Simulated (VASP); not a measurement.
Input of a VASP 6.6.1 run:

INCAR

```
SYSTEM = Cr
ALGO = Normal
EDIFF = 1E-6
EDIFFG = -0.04
ENCUT = 600
GGA = PS
IBRION = 2
ISIF = 3
ISMEAR = 0
LASPH = .True.
LCHARG = .False.
LREAL = .False.
LWAVE = .False.
NELM = 100
NSW = 90
PREC = Accurate
SIGMA = 0.1
```

File KPOINTS:

```
k-points
0
Gamma
  8 8 8
  0 0 0
```

POSCAR

```
Cr
1.0
    0.0000000000      1.9713399451      4.3032436092
    1.3682579853      0.0000000000      4.3032436092
    1.3682579853      1.9713399451      0.0000000000
Cr
2
Direct
    0.1317563499      0.1317563499      0.8682436501
    0.8682436501      0.8682436501      0.1317563499
```

Potentials or basis: VASP PAW PBE potentials, release 64 (Cr_pv).

The run is started by

```sh
$ cat potpaw_PBE.64/Cr_pv/POTCAR > POTCAR
$ mpirun -np 1 vasp_std > vasp.out
```

Predict the relaxed volume.

11.56 Å³/atom.

Estimate the band gap on the k mesh.

zero (band 12 reaches 11.54 eV, above the bottom of band 13 at 10.46 eV).

Final structure:
```
Cr
1.0
     0.00000    1.96662    4.28325
     1.37293    0.00000    4.28325
     1.37293    1.96662    0.00000
Cr
2
Direct
  0.13178 0.13178 0.86822
  0.86822 0.86822 0.13178
```

Caveat: the k points lie up to 0.36 Å⁻¹ apart in the final cell; the PAW data sets were made with another functional, which shifts forces and pressure a little; the run has no spin polarisation. Spin polarisation is off, so any magnetic state and its effect on volume and gap are missing.

The PBEsol cell relaxation behind this (2 atoms in its input) needed 32 s of wall time on one MPI rank of Intel Xeon 6975P-C (Granite Rapids). The host was shared with other jobs.
